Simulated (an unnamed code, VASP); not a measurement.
Two plane-wave programs on ZnSnP2

```
Zn Sn P
1.0
    -2.74030    2.74030    5.92280
     2.74030   -2.74030    5.92280
     2.74030    2.74030   -5.92280
Zn Sn P
2 2 4
Direct
  0.75000 0.25000 0.50000
  0.00000 0.00000 0.00000
  0.25000 0.75000 0.50000
  0.50000 0.50000 0.00000
  0.37500 0.35049 0.47549
  0.64951 0.12500 0.02451
  0.10049 0.62500 0.97549
  0.87500 0.89951 0.52451
```

Alike in both runs: task single point; functional PBEsol; k mesh 8 × 8 × 8; occupations gaussian, width 0.05 eV; no spin polarisation.

|  | VASP | unnamed code |
| --- | --- | --- |
| version | VASP 6.6.1 | unnamed code |
| potentials or method | VASP PAW PBE potentials, release 64 (Zn, Sn_d, P) | scalar-relativistic, plane waves, PAW |
| plane-wave cutoff (eV) | 500 | 520 |
| valence electrons in the cell | 72 | 72 |

|  | VASP | unnamed code | unnamed code less VASP |
| --- | --- | --- | --- |
| gap on the k mesh at the Fermi level (eV) | 0.63 | 0.62 | -0.012 |
| least direct gap on the mesh (eV) | 0.63 | 0.62 | -0.012 |
| pressure (GPa) | 0.1 | 0.1 | -0.07 |
| traceless stress, the component that is largest in VASP (GPa) | -3.15 | -3.16 | -0.009 |
| rms of the force components (eV/Å) | 0.032 | 0.041 | +0.0091 |

VASP's potentials were made for PBE, not for PBEsol. Atom by atom the forces differ by 0.009 eV/Å (rms over components).

Time and hardware:

- unnamed code: 21 s of wall time on 2 threads of an Intel Xeon 6975P-C (Granite Rapids), started by `dft run input.yaml --threads 2 --pin off --max-ram 4096MiB --backend cpu --events-out ev --progress --plain --runs-dir out`.

Each run was timed once on a host shared with other jobs, which can slow it. A time includes anything else that the run computed. The unnamed code was a development build. These times show the scale of the cost.
